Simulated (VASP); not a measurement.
# SiC (r.ap) in VASP: single point with PBE

Aim: the single point of SiC (r.ap) with PBE.

Program: VASP 6.6.1. These are calculated values, not measurements. Logs are shortened: lines on timing, memory, paths and dates and some standing lists are left out, and cuts for length are marked.

### 1 The cell of the first run

The cell holds a slab with vacuum, 2 atoms: a = 3.046 Å, b = 3.046 Å, c = 22.600 Å, α = 90.00°, β = 90.00°, γ = 120.00°.

### 2 Single point, PBE

Input file INCAR:

```
PREC = Accurate
ENCUT = 520
EDIFF = 1E-6
ISMEAR = 0
SIGMA = 0.04
LREAL = False
LASPH = True
NELM = 120
ALGO = Normal
ISIF = 2
LWAVE = False
LCHARG = True
LDIPOL = True
IDIPOL = 3
DIPOL = 0.5 0.5 0.334
GGA = PE
LELF = True
LVHAR = True
LVACPOTAV = True
NBANDS = 11
GGA_COMPAT = False
NELMDL = -8
```

Input file KPOINTS:

```
regular mesh
0
Gamma
  12 12 1
```

Input file POSCAR:

```
SiC
1.0
    3.0455690309      0.0000000000      0.0000000000
   -1.5227845155      2.6375401498      0.0000000000
    0.0000000000      0.0000000000     22.6000000000
Si C
1 1
Direct
    0.3333333333      0.6666666667      0.3338206071
    0.6666666667      0.3333333333      0.3335454712
```

Potentials or basis: VASP PAW PBE potentials, release 64 (Si, C).

The run is started by

```
> cat potpaw_PBE.64/Si/POTCAR potpaw_PBE.64/C/POTCAR > POTCAR
> mpirun -np 1 vasp_std > vasp.out
```

OUTCAR:

```text
PREC = Accurate
   ENCUT = 520
   EDIFF = 1E-6
   ISMEAR = 0
   LREAL = False
   LASPH = True
   NELM = 120
   ISIF = 2
   GGA = PE
   NELMDL = -8

 ion  position               nearest neighbor table
   1  0.333  0.667  0.334-   2 1.76   2 1.76   2 1.76
   2  0.667  0.333  0.334-   1 1.76   1 1.76   1 1.76

  LATTYP: Found a hexagonal cell.
 ALAT       =     3.0455690309
 C/A-ratio  =     7.4206165648

  Lattice vectors:

 A1 = (   3.0455690309,   0.0000000000,   0.0000000000)
 A2 = (  -1.5227845155,   2.6375401498,   0.0000000000)
 A3 = (   0.0000000000,   0.0000000000,  22.6000000000)

Analysis of symmetry for initial positions (statically):
=====================================================================
 Subroutine PRICEL returns:
 Original cell was already a primitive cell.

 Routine SETGRP: Setting up the symmetry group for a
 hexagonal supercell.

 Subroutine GETGRP returns: Found  6 space group operations
 (whereof  6 operations were pure point group operations)
 out of a pool of 24 trial point group operations.

The static configuration has the point symmetry C_3v.

Analysis of symmetry for dynamics (positions and initial velocities):
=====================================================================
 Subroutine PRICEL returns:
 Original cell was already a primitive cell.

 Routine SETGRP: Setting up the symmetry group for a
 hexagonal supercell.

 Subroutine GETGRP returns: Found  6 space group operations
 (whereof  6 operations were pure point group operations)
 out of a pool of 24 trial point group operations.

The dynamic configuration has the point symmetry C_3v.

 Subroutine INISYM returns: Found  6 space group operations
 (whereof  6 operations are pure point group operations),
 and found     1 'primitive' translations

----------------------------------------------------------------------------------------

                                     Primitive cell

  volume of cell :     181.5415

  direct lattice vectors                    reciprocal lattice vectors
     3.045569031  0.000000000  0.000000000     0.328345866  0.189570574  0.000000000
    -1.522784515  2.637540150  0.000000000     0.000000000  0.379141148  0.000000000
     0.000000000  0.000000000 22.600000000     0.000000000  0.000000000  0.044247788

  length of vectors
     3.045569031  3.045569031 22.600000000     0.379141148  0.379141148  0.044247788

  position of ions in fractional coordinates (direct lattice)
     0.333333333  0.666666667  0.333820607
     0.666666667  0.333333333  0.333545471

  ion indices of the primitive-cell ions
   primitive index   ion index
                 1           1
                 2           2

----------------------------------------------------------------------------------------

 KPOINTS: regular mesh

Automatic generation of k-mesh.
 Grid dimensions read from file:
 generate k-points for:   12   12    1

 Generating k-lattice:

  Cartesian coordinates                     Fractional coordinates (reciprocal lattice)
     0.027362155  0.015797548  0.000000000     0.083333333  0.000000000  0.000000000
     0.000000000  0.031595096  0.000000000     0.000000000  0.083333333  0.000000000
     0.000000000  0.000000000  0.044247788     0.000000000  0.000000000  1.000000000

  Length of vectors
     0.031595096  0.031595096  0.044247788

  Shift w.r.t. Gamma in fractional coordinates (k-lattice)
     0.000000000  0.000000000  0.000000000

 Subroutine IBZKPT returns following result:
 ===========================================

 Found     19 irreducible k-points:

 Following reciprocal coordinates:
            Coordinates               Weight
  0.000000  0.000000  0.000000      1.000000
  0.083333 -0.000000  0.000000      6.000000
  0.166667 -0.000000  0.000000      6.000000
  0.250000  0.000000  0.000000      6.000000
  0.333333 -0.000000  0.000000      6.000000
  0.416667  0.000000  0.000000      6.000000
[... 11 lines left out ...]
  0.333333  0.250000  0.000000     12.000000
  0.333333  0.333333  0.000000      2.000000
   k-points           NKPTS =     19   k-points in BZ     NKDIM =     19   number of bands    NBANDS=     11
   number of dos      NEDOS =    301   number of ions     NIONS =      2
   total plane-waves  NPLWV =  96768
   dimension x,y,z NGX =    24 NGY =   24 NGZ =  168
   dimension x,y,z NGXF=    48 NGYF=   48 NGZF=  336
   ions per type =               1   1
   NGX,Y,Z   is equivalent  to a cutoff of  13.10, 13.10, 12.36 a.u.
   NGXF,Y,Z  is equivalent  to a cutoff of  26.20, 26.20, 24.72 a.u.
 SYSTEM =  unknown system
   PREC   = accura    normal or accurate (medium, high low for compatibility)
   ISTART =      0    job   : 0-new  1-cont  2-samecut
   ICHARG =      2    charge: 1-file 2-atom 10-const
   ISPIN  =      1    spin polarized calculation?
   LNONCOLLINEAR =      F non collinear calculations
   LSORBIT =      F    spin-orbit coupling
   LASPH  =      T    aspherical Exc in radial PAW
   ENCUT  =  520.0 eV  38.22 Ry    6.18 a.u.   5.66  5.66 42.02*2*pi/ulx,y,z
   NELM   =    120;   NELMIN=  2; NELMDL= -8     # of ELM steps
   EDIFF  = 0.1E-05   stopping-criterion for ELM
   LREAL  =      F    real-space projection
   EDIFFG = 0.1E-04   stopping-criterion for IOM
   NSW    =      0    number of steps for IOM
   IBRION =     -1    ionic relax: 0-MD 1-quasi-New 2-CG
   NFREE  =      0    steps in history (QN), initial steepest desc. (CG)
   ISIF   =      2    stress and relaxation
   ISYM   =      2    0-nonsym 1-usesym 2-fastsym
   POTIM  = 0.5000    time-step for ionic-motion
   TEBEG  =    0.0;   TEEND  =   0.0 temperature during run
   PSTRESS=    0.0 pullay stress
   NELECT =       8.0000    total number of electrons
   NUPDOWN=      -1.0000    fix difference up-down
   EMIN   =  10.00;   EMAX   =-10.00  energy-range for DOS
   EFERMI =   0.00;   METHOD = LEGACY
   ISMEAR =     0;   SIGMA  =   0.04  broadening in eV -4-tet -1-fermi 0-gaus
   EFERMI_NEDOS =   21; number of points for ismear=-14 and -15
   IALGO  =     38    algorithm
   IMIX   =      4    mixing-type and parameters
     AMIX     =   0.40;   BMIX     =  1.00
     AMIX_MAG =   1.60;   BMIX_MAG =  1.00
  volume/ion in A,a.u.               =      90.77       612.55
  Fermi-wavevector in a.u.,A,eV,Ry     =   0.578246  1.092727  4.549363  0.334369
  Thomas-Fermi vector in A             =   1.621475
   LORBIT       =      0    0 simple, 1 ext, 2 COOP (PROOUT), +10 PAW based schemes
   GGA     = PE    functional components
   LHFCALC =     F    Hartree Fock is set to
   AEXX    =    0.0000 exact exchange contribution
   IVDW    =     0    specifies the selected vdW correction
   LEPSILON=     F    determine dielectric tensor
   LRPA    =     F    only Hartree local field effects (RPA)
 non-spin polarized calculation
 Gauss-broadening in eV      SIGMA  =   0.04
  energy-cutoff  :      520.00
  volume of cell :      181.54
 maximum number of plane-waves:      4925
 NGX is ok and might be reduce to    24
   NGX = 11   NGY = 11   NGZ = 85

 number of electron       8.0000000 magnetization

 dipolmoment           0.000000      0.000000     -0.001491 electrons x Angstroem

 Free energy of the ion-electron system (eV)
  ---------------------------------------------------
  ext. energy  EPLUGINS =         0.00000000
  ---------------------------------------------------
  free energy    TOTEN  =       -14.01962999 eV

  energy without entropy =      -14.01962999  energy(sigma->0) =      -14.01962999

 E-fermi :  -3.3415     XC(G=0):  -1.9522

 val. band max:       -3.5202373368   @ k =   0.3333   0.3333   0.0000
 cond. band min:      -0.8840417860   @ k =   0.5000   0.0000   0.0000
 fundamental gap:      2.6361955508
 Fermi energy:        -3.3415092692

 k-point     1 :       0.0000    0.0000    0.0000
  band No.  band energies     occupation
      1     -17.3945      2.00000
      2      -7.4211      2.00000
      3      -4.7778      2.00000
      4      -4.7778      2.00000
      5      -0.3946      0.00000
      6       1.1839      0.00000
      7       1.5143      0.00000
      8       2.2152      0.00000
      9       2.2307      0.00000
     10       3.4646      0.00000
     11       3.7959      0.00000

 k-point     2 :       0.0833   -0.0000    0.0000
  band No.  band energies     occupation
      1     -17.2760      2.00000
      2      -7.2971      2.00000
      3      -5.2744      2.00000
      4      -4.9159      2.00000
      5      -0.2141      0.00000
      6       1.3208      0.00000
      7       1.6664      0.00000
      8       2.3545      0.00000
      9       2.3929      0.00000
     10       3.5939      0.00000
     11       3.8943      0.00000

 k-point     3 :       0.1667   -0.0000    0.0000
  band No.  band energies     occupation
      1     -16.9245      2.00000
      2      -6.9290      2.00000
      3      -6.4820      2.00000
      4      -5.2580      2.00000
      5       0.2305      0.00000
      6       1.7096      0.00000
      7       2.1075      0.00000
      8       2.6864      0.00000
      9       2.7488      0.00000
     10       3.3569      0.00000
     11       4.0019      0.00000
[... 197 lines left out ...]
 k-point    18 :       0.3333    0.2500    0.0000
  band No.  band energies     occupation
      1     -13.9406      2.00000
      2     -10.7874      2.00000
      3      -8.7598      2.00000
      4      -3.7949      2.00000
      5      -0.6362      0.00000
      6       3.5024      0.00000
      7       3.8841      0.00000
      8       5.0600      0.00000
      9       6.7401      0.00000
     10       6.8739      0.00000
     11       7.1748      0.00000

 k-point    19 :       0.3333    0.3333    0.0000
  band No.  band energies     occupation
      1     -13.6971      2.00000
      2     -10.7491      2.00000
      3      -9.2938      2.00000
      4      -3.5202      2.00000
      5      -0.8058      0.00000
      6       3.4491      0.00000
      7       3.9958      0.00000
      8       5.5303      0.00000
      9       7.2098      0.00000
     10       8.1274      0.00000
     11       8.2438      0.00000

------------------------ aborting loop because EDIFF is reached ----------------------------------------

  FORCE on cell =-STRESS in cart. coord.  units (eV):
  Direction    XX          YY          ZZ          XY          YZ          ZX
  --------------------------------------------------------------------------------------
  -------------------------------------------------------------------------------------
  Total        2.0843227      2.0843227     -0.0061701     -0.0000000     -0.0000000     -0.0000000
  in kB       18.3949905     18.3949905     -0.0544537     -0.0000000     -0.0000000     -0.0000000
  external PRESSURE =      12.2451758 kB  Pullay stress =       0.0000000 kB

 VOLUME and BASIS-vectors are now :
 -----------------------------------------------------------------------------
  energy-cutoff  :      520.00
  volume of cell :      181.54
      direct lattice vectors                 reciprocal lattice vectors
     3.045569031  0.000000000  0.000000000     0.328345866  0.189570574  0.000000000
    -1.522784515  2.637540150  0.000000000     0.000000000  0.379141148  0.000000000
     0.000000000  0.000000000 22.600000000     0.000000000  0.000000000  0.044247788

 POSITION                                       TOTAL-FORCE (eV/Angst)
 -----------------------------------------------------------------------------------
     -0.00000      1.75836      7.54435         0.000000     -0.000000     -0.033021
      1.52278      0.87918      7.53813        -0.000000      0.000000      0.033021
 -----------------------------------------------------------------------------------
    total drift:                                0.000000     -0.000000     -0.000078

  FREE ENERGIE OF THE ION-ELECTRON SYSTEM (eV)
  ---------------------------------------------------
  free  energy   TOTEN  =       -14.0196299940 eV

  energy  without entropy=      -14.0196299940  energy(sigma->0) =      -14.01962999

 vacuum level on the upper side and lower side of the slab         1.472         1.506
```

It took 2 min on 1 thread of Intel Xeon 8259CL, shared host; peak memory 0.3 GiB.

What came out:

```yaml
Free_energy: -14.0196 eV
Largest_force: 0.033 eV/Å
Band_gap_on_the_k_mesh: 2.64 eV, indirect (least direct gap 2.71 eV)
```

Forces in eV/Å, atoms in the order of the input:
```
Si   0.000  0.000 -0.033
C    0.000  0.000  0.033
```
